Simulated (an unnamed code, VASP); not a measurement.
**InAs: VASP beside the unnamed code**

The input INCAR:

```
  PREC = Accurate
  ENCUT = 520
  EDIFF = 1E-6
  ISMEAR = 0
  SIGMA = 0.02
  LREAL = False
  LASPH = True
  NELM = 80
  ALGO = Normal
  ISIF = 2
  LWAVE = False
  LCHARG = False
  GGA = CA
  NBANDS = 16
```

The input KPOINTS:

```
regular mesh
0
Gamma
  12 12 12
```

File POSCAR:

```
InAs
1.0
    0.0000000000      3.0180000000      3.0180000000
    3.0180000000      0.0000000000      3.0180000000
    3.0180000000      3.0180000000      0.0000000000
In As
1 1
Direct
    0.0165672631      0.0165672631     -0.0165672631
    0.7500000000      0.7500000000      0.7500000000
```

Input for the unnamed code:

```yaml
crystal:
  lattice:
    - [0.0, 3.018, 3.018]
    - [3.018, 0.0, 3.018]
    - [3.018, 3.018, 0.0]
  atoms:
    - { symbol: In, position: [0.0165672631, 0.0165672631, -0.0165672631] }
    - { symbol: As, position: [0.75, 0.75, 0.75] }
hamiltonian:
  xc: lda
kpoints:
  mp_grid: { grid: [12, 12, 12] }
scf:
  occupations: { method: gaussian, width: 0.02 }
  convergence: { dr2_threshold: 1.0e-09 }
basis:
  ecutwfc: 600
output:
  forces: true
  stress: true
```

Alike in both runs: task single point; functional LDA; k mesh 12 × 12 × 12; occupations gaussian, width 0.02 eV; no spin polarisation.

|  | VASP | unnamed code |
| --- | --- | --- |
| version | VASP 6.6.1 | unnamed code |
| potentials or method | VASP PAW LDA potentials, release 64 (In_d, As), cutoff 520 eV | scalar-relativistic, plane waves, PAW |
| valence electrons in the cell | 18 | 28 |

VASP gave:

```
pressure (GPa)                                                : 0.1
traceless stress, the component that is largest in VASP (GPa) : -2.30
rms of the force components (eV/Å)                            : 0.440
```

Q: Estimate the unnamed code's values.

A: Pressure (GPa): -0.1; traceless stress, the component that is largest in VASP (GPa): -2.27; rms of the force components (eV/Å): 0.437.

LDA's correlation is that of Perdew and Zunger in VASP and of Perdew and Wang (1992) in the unnamed code. Atom by atom the forces differ by 0.003 eV/Å (rms over components). VASP's potentials hold 18 valence electrons a cell and the unnamed code's 28, so a difference there can come from the potentials and not from the codes. The unnamed code's warnings: stress scf threshold loose.

Cost of the runs:

- unnamed code: 15 s of wall time on 2 threads of an AMD EPYC 7R43 (Zen 3), started by `dft run input.yaml --threads 2 --pin off --max-ram 4096MiB --backend cpu --events-out ev --progress --plain --runs-dir out`.

Each time is that of a single run on a shared host, so it is rough. A time includes anything else that the run computed. The unnamed code was a development build. These times show the scale of the cost.
